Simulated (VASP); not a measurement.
# MoS2 in VASP: single point with PBE+D3(BJ)

Aim: the single point of MoS2 with PBE+D3(BJ).

All numbers are computed with VASP 6.6.1; they aren't measurements. Logs are shortened: lines on timing, memory, paths and dates and some standing lists are left out, and cuts for length are marked.

## 1. The cell of the first run

The cell holds a sheet with vacuum, 9 atoms: a = 3.160 Å, b = 3.160 Å, c = 31.430 Å, α = 90.00°, β = 90.00°, γ = 120.00°.

## 2. Single point, PBE+D3(BJ)

Contents of INCAR:

```
SYSTEM = MoS2
PREC = Accurate ; ENCUT = 520
EDIFF = 1E-6 ; ISMEAR = 0
SIGMA = 0.01 ; LREAL = .False.
LASPH = .True. ; NELM = 60
ALGO = Normal ; ISIF = 2
LWAVE = .False. ; LCHARG = .False.
LDIPOL = .True. ; IDIPOL = 3
DIPOL = 0.5 0.5 0.500 ; GGA = PE
IVDW = 12 ; NBANDS = 49
```

Contents of KPOINTS:

```
Automatic mesh
0
Gamma
  12 12 1
  0 0 0
```

Contents of POSCAR:

```
MoS2
1.0
    3.1600000000      0.0000000000      0.0000000000
   -1.5800000000      2.7366402760      0.0000000000
    0.0000000000      0.0000000000     31.4300000000
S Mo
6 3
Direct
    0.6666666667      0.3333333333      0.2577706744
    0.6666666667      0.3333333333      0.3572892838
    0.3333333333      0.6666666667      0.4502900405
    0.3333333333      0.6666666667      0.5497050337
    0.6666666667      0.3333333333      0.6427131917
    0.6666666667      0.3333333333      0.7422317779
    0.3333333333      0.6666666667      0.3075561316
    0.6666666667      0.3333333333      0.4999975374
    0.3333333333      0.6666666667      0.6924463290
```

Potentials or basis: VASP PAW PBE potentials, release 64 (S, Mo_sv).

Run with:

```sh
> cat potpaw_PBE.64/S/POTCAR potpaw_PBE.64/Mo_sv/POTCAR > POTCAR
> mpirun -np 1 vasp_std > vasp.out
```

OUTCAR:

```text
SYSTEM = MoS2
   PREC = Accurate
   ENCUT = 520
   EDIFF = 1E-6
   ISMEAR = 0
   LREAL = .False.
   LASPH = .True.
   NELM = 60
   ISIF = 2
   GGA = PE
   IVDW = 12
 IVDW          = 12

 ion  position               nearest neighbor table
   1  0.667  0.333  0.258-   7 2.40   7 2.40   7 2.40
   2  0.667  0.333  0.357-   7 2.40   7 2.40   7 2.40
   3  0.333  0.667  0.450-   8 2.40   8 2.40   8 2.40
   4  0.333  0.667  0.550-   8 2.40   8 2.40   8 2.40
   5  0.667  0.333  0.643-   9 2.40   9 2.40   9 2.40
   6  0.667  0.333  0.742-   9 2.40   9 2.40   9 2.40
   7  0.333  0.667  0.308-   2 2.40   2 2.40   2 2.40   1 2.40   1 2.40   1 2.40
   8  0.667  0.333  0.500-   4 2.40   4 2.40   4 2.40   3 2.40   3 2.40   3 2.40
   9  0.333  0.667  0.692-   5 2.40   5 2.40   5 2.40   6 2.40   6 2.40   6 2.40

  LATTYP: Found a hexagonal cell.
 ALAT       =     3.1600000000
 C/A-ratio  =     9.9462025316

  Lattice vectors:

 A1 = (   3.1600000000,   0.0000000000,   0.0000000000)
 A2 = (  -1.5800000000,   2.7366402760,   0.0000000000)
 A3 = (   0.0000000000,   0.0000000000,  31.4300000000)

Analysis of symmetry for initial positions (statically):
=====================================================================
 Subroutine PRICEL returns:
 Original cell was already a primitive cell.

 Routine SETGRP: Setting up the symmetry group for a
 hexagonal supercell.

 Subroutine GETGRP returns: Found 12 space group operations
 (whereof 12 operations were pure point group operations)
 out of a pool of 24 trial point group operations.

The static configuration has the point symmetry D_3h.

Analysis of symmetry for dynamics (positions and initial velocities):
=====================================================================
 Subroutine PRICEL returns:
 Original cell was already a primitive cell.

 Routine SETGRP: Setting up the symmetry group for a
 hexagonal supercell.

 Subroutine GETGRP returns: Found 12 space group operations
 (whereof 12 operations were pure point group operations)
 out of a pool of 24 trial point group operations.

The dynamic configuration has the point symmetry D_3h.

 Subroutine INISYM returns: Found 12 space group operations
 (whereof 12 operations are pure point group operations),
 and found     1 'primitive' translations

----------------------------------------------------------------------------------------

                                     Primitive cell

  volume of cell :     271.7998

  direct lattice vectors                    reciprocal lattice vectors
     3.160000000  0.000000000  0.000000000     0.316455696  0.182705781  0.000000000
    -1.580000000  2.736640276  0.000000000     0.000000000  0.365411563  0.000000000
     0.000000000  0.000000000 31.430000000     0.000000000  0.000000000  0.031816736

  length of vectors
     3.160000000  3.160000000 31.430000000     0.365411563  0.365411563  0.031816736

  position of ions in fractional coordinates (direct lattice)
     0.666666667  0.333333333  0.257770674
     0.666666667  0.333333333  0.357289284
     0.333333333  0.666666667  0.450290041
     0.333333333  0.666666667  0.549705034
     0.666666667  0.333333333  0.642713192
     0.666666667  0.333333333  0.742231778
     0.333333333  0.666666667  0.307556132
     0.666666667  0.333333333  0.499997537
     0.333333333  0.666666667  0.692446329

  ion indices of the primitive-cell ions
   primitive index   ion index
                 1           1
                 2           2
                 3           3
                 4           4
                 5           5
                 6           6
                 7           7
                 8           8
                 9           9

----------------------------------------------------------------------------------------

 KPOINTS: Automatic mesh

Automatic generation of k-mesh.
 Grid dimensions read from file:
 generate k-points for:   12   12    1

 Generating k-lattice:

  Cartesian coordinates                     Fractional coordinates (reciprocal lattice)
     0.026371308  0.015225482  0.000000000     0.083333333  0.000000000  0.000000000
     0.000000000  0.030450964  0.000000000     0.000000000  0.083333333  0.000000000
     0.000000000  0.000000000  0.031816736     0.000000000  0.000000000  1.000000000

  Length of vectors
     0.030450964  0.030450964  0.031816736

  Shift w.r.t. Gamma in fractional coordinates (k-lattice)
     0.000000000  0.000000000  0.000000000

 Subroutine IBZKPT returns following result:
 ===========================================

 Found     19 irreducible k-points:

 Following reciprocal coordinates:
            Coordinates               Weight
  0.000000  0.000000  0.000000      1.000000
  0.083333 -0.000000  0.000000      6.000000
  0.166667  0.000000  0.000000      6.000000
  0.250000  0.000000  0.000000      6.000000
  0.333333 -0.000000  0.000000      6.000000
  0.416667 -0.000000  0.000000      6.000000
[... 11 lines left out ...]
  0.333333  0.250000  0.000000     12.000000
  0.333333  0.333333  0.000000      2.000000
   k-points           NKPTS =     19   k-points in BZ     NKDIM =     19   number of bands    NBANDS=     49
   number of dos      NEDOS =    301   number of ions     NIONS =      9
   total plane-waves  NPLWV = 138240
   dimension x,y,z NGX =    24 NGY =   24 NGZ =  240
   dimension x,y,z NGXF=    48 NGYF=   48 NGZF=  480
   ions per type =               6   3
   NGX,Y,Z   is equivalent  to a cutoff of  12.63, 12.63, 12.69 a.u.
   NGXF,Y,Z  is equivalent  to a cutoff of  25.25, 25.25, 25.39 a.u.
 SYSTEM =  MoS2
   PREC   = accura    normal or accurate (medium, high low for compatibility)
   ISTART =      0    job   : 0-new  1-cont  2-samecut
   ICHARG =      2    charge: 1-file 2-atom 10-const
   ISPIN  =      1    spin polarized calculation?
   LNONCOLLINEAR =      F non collinear calculations
   LSORBIT =      F    spin-orbit coupling
   LASPH  =      T    aspherical Exc in radial PAW
   ENCUT  =  520.0 eV  38.22 Ry    6.18 a.u.   5.88  5.88 58.44*2*pi/ulx,y,z
   NELM   =     60;   NELMIN=  2; NELMDL= -5     # of ELM steps
   EDIFF  = 0.1E-05   stopping-criterion for ELM
   LREAL  =      F    real-space projection
   EDIFFG = 0.1E-04   stopping-criterion for IOM
   NSW    =      0    number of steps for IOM
   IBRION =     -1    ionic relax: 0-MD 1-quasi-New 2-CG
   NFREE  =      0    steps in history (QN), initial steepest desc. (CG)
   ISIF   =      2    stress and relaxation
   ISYM   =      2    0-nonsym 1-usesym 2-fastsym
   POTIM  = 0.5000    time-step for ionic-motion
   TEBEG  =    0.0;   TEEND  =   0.0 temperature during run
   PSTRESS=    0.0 pullay stress
   NELECT =      78.0000    total number of electrons
   NUPDOWN=      -1.0000    fix difference up-down
   EMIN   =  10.00;   EMAX   =-10.00  energy-range for DOS
   EFERMI =   0.00;   METHOD = LEGACY
   ISMEAR =     0;   SIGMA  =   0.01  broadening in eV -4-tet -1-fermi 0-gaus
   EFERMI_NEDOS =   21; number of points for ismear=-14 and -15
   IALGO  =     38    algorithm
   IMIX   =      4    mixing-type and parameters
     AMIX     =   0.40;   BMIX     =  1.00
     AMIX_MAG =   1.60;   BMIX_MAG =  1.00
  volume/ion in A,a.u.               =      30.20       203.80
  Fermi-wavevector in a.u.,A,eV,Ry     =   1.079833  2.040589 15.864931  1.166040
  Thomas-Fermi vector in A             =   2.215808
   LORBIT       =      0    0 simple, 1 ext, 2 COOP (PROOUT), +10 PAW based schemes
   GGA     = PE    functional components
   LHFCALC =     F    Hartree Fock is set to
   AEXX    =    0.0000 exact exchange contribution
   IVDW    =    12    specifies the selected vdW correction
   LEPSILON=     F    determine dielectric tensor
   LRPA    =     F    only Hartree local field effects (RPA)
 non-spin polarized calculation
 Gauss-broadening in eV      SIGMA  =   0.01
  energy-cutoff  :      520.00
  volume of cell :      271.80
 maximum number of plane-waves:      7358
 NGX is ok and might be reduce to    24
   NGX = 11   NGY = 11   NGZ =117

 dipolmoment           0.000000      0.000000     -0.000006 electrons x Angstroem

 number of electron      77.9999997 magnetization

 dipolmoment           0.000000      0.000000      0.000004 electrons x Angstroem

 Free energy of the ion-electron system (eV)
  ---------------------------------------------------
  ext. energy  EPLUGINS =         0.00000000
  ---------------------------------------------------
  free energy    TOTEN  =       -65.41005064 eV

  energy without entropy =      -65.41005064  energy(sigma->0) =      -65.41005064

 E-fermi :   2.4200     XC(G=0):  -6.6744

 val. band max:        2.2543657509   @ k =   0.0000   0.0000   0.0000
 cond. band min:       3.2645725901   @ k =   0.1667   0.1667   0.0000
 fundamental gap:      1.0102068393
 Fermi energy:         2.4199806391

 k-point     1 :       0.0000    0.0000    0.0000
  band No.  band energies     occupation
      1     -59.2210      2.00000
      2     -59.2133      2.00000
      3     -59.2007      2.00000
      4     -33.3771      2.00000
      5     -33.3696      2.00000
      6     -33.3567      2.00000
[... 41 lines left out ...]
     48       4.6836      0.00000
     49       4.6897      0.00000

 k-point     2 :       0.0833   -0.0000    0.0000
  band No.  band energies     occupation
      1     -59.2183      2.00000
      2     -59.2105      2.00000
      3     -59.1979      2.00000
      4     -33.3717      2.00000
      5     -33.3642      2.00000
      6     -33.3514      2.00000
[... 41 lines left out ...]
     48       4.6156      0.00000
     49       4.6369      0.00000

 k-point     3 :       0.1667    0.0000    0.0000
  band No.  band energies     occupation
      1     -59.2108      2.00000
      2     -59.2030      2.00000
      3     -59.1904      2.00000
      4     -33.3570      2.00000
      5     -33.3494      2.00000
      6     -33.3366      2.00000
[... 41 lines left out ...]
     48       4.5005      0.00000
     49       4.9875      0.00000

 k-point     4 :       0.2500    0.0000    0.0000
  band No.  band energies     occupation
      1     -59.2005      2.00000
      2     -59.1927      2.00000
      3     -59.1801      2.00000
      4     -33.3501      2.00000
      5     -33.3444      2.00000
      6     -33.3368      2.00000
[... 717 lines left out ...]
     48       5.1129      0.00000
     49       6.0558      0.00000

 k-point    18 :       0.3333    0.2500    0.0000
  band No.  band energies     occupation
      1     -59.1760      2.00000
      2     -59.1682      2.00000
      3     -59.1556      2.00000
      4     -33.4780      2.00000
      5     -33.4726      2.00000
      6     -33.4576      2.00000
[... 41 lines left out ...]
     48       5.1690      0.00000
     49       6.2529      0.00000

 k-point    19 :       0.3333    0.3333    0.0000
  band No.  band energies     occupation
      1     -59.1746      2.00000
      2     -59.1668      2.00000
      3     -59.1543      2.00000
      4     -33.4479      2.00000
      5     -33.4426      2.00000
      6     -33.4276      2.00000
[... 41 lines left out ...]
     48       5.2278      0.00000
     49       6.5469      0.00000

------------------------ aborting loop because EDIFF is reached ----------------------------------------

 vacuum level on the upper side and lower side of the slab       (xc-potential included)        -0.193        -0.193

 Edisp (eV)   -3.54566

 E8    (eV) :    -1.4625

  FORCE on cell =-STRESS in cart. coord.  units (eV):
  Direction    XX          YY          ZZ          XY          YZ          ZX
  --------------------------------------------------------------------------------------
  -------------------------------------------------------------------------------------
  Total      -0.89817    -0.89817    -0.18306     0.00000     0.00000     0.00000
  in kB      -5.29443    -5.29443    -1.07910     0.00000     0.00000     0.00000
  external pressure =       -3.89 kB  Pullay stress =        0.00 kB

 VOLUME and BASIS-vectors are now :
 -----------------------------------------------------------------------------
  energy-cutoff  :      520.00
  volume of cell :      271.80
      direct lattice vectors                 reciprocal lattice vectors
     3.160000000  0.000000000  0.000000000     0.316455696  0.182705781  0.000000000
    -1.580000000  2.736640276  0.000000000     0.000000000  0.365411563  0.000000000
     0.000000000  0.000000000 31.430000000     0.000000000  0.000000000  0.031816736

 POSITION                                       TOTAL-FORCE (eV/Angst)
 -----------------------------------------------------------------------------------
      1.58000      0.91221      8.10173        -0.000000     -0.000000      0.011979
      1.58000      0.91221     11.22960        -0.000000     -0.000000     -0.011756
     -0.00000      1.82443     14.15262        -0.000000     -0.000000      0.010844
     -0.00000      1.82443     17.27723        -0.000000     -0.000000     -0.010844
      1.58000      0.91221     20.20048        -0.000000     -0.000000      0.011756
      1.58000      0.91221     23.32834         0.000000     -0.000000     -0.011979
     -0.00000      1.82443      9.66649         0.000000      0.000000     -0.001037
      1.58000      0.91221     15.71492        -0.000000     -0.000000     -0.000000
     -0.00000      1.82443     21.76359         0.000000      0.000000      0.001037
 -----------------------------------------------------------------------------------
    total drift:                                0.000000     -0.000000      0.000806

  FREE ENERGIE OF THE ION-ELECTRON SYSTEM (eV)
  ---------------------------------------------------
  free  energy   TOTEN  =       -68.9557060913 eV

  energy  without entropy=      -68.9557060913  energy(sigma->0) =      -68.95570609

 vacuum level on the upper side and lower side of the slab         7.378         7.378
```

Run time: 6.2 min. Hardware: 1 thread of Intel Xeon Platinum 8488C (Sapphire Rapids), shared host; peak memory 0.45 GiB.

What came out:

| Item | Value |
| --- | --- |
| Free energy | -68.9557 eV |
| Largest force | 0.012 eV/Å |
| Band gap on the k mesh | 1.01 eV (least direct gap 1.69 eV) |
| Dispersion energy per atom | -0.394 eV |

Forces in eV/Å, atoms in the order of the input:
```
S    0.000  0.000  0.012
S    0.000  0.000 -0.012
S    0.000  0.000  0.011
S    0.000  0.000 -0.011
S    0.000  0.000  0.012
S    0.000  0.000 -0.012
Mo   0.000  0.000 -0.001
Mo   0.000  0.000  0.000
Mo   0.000  0.000  0.001
```
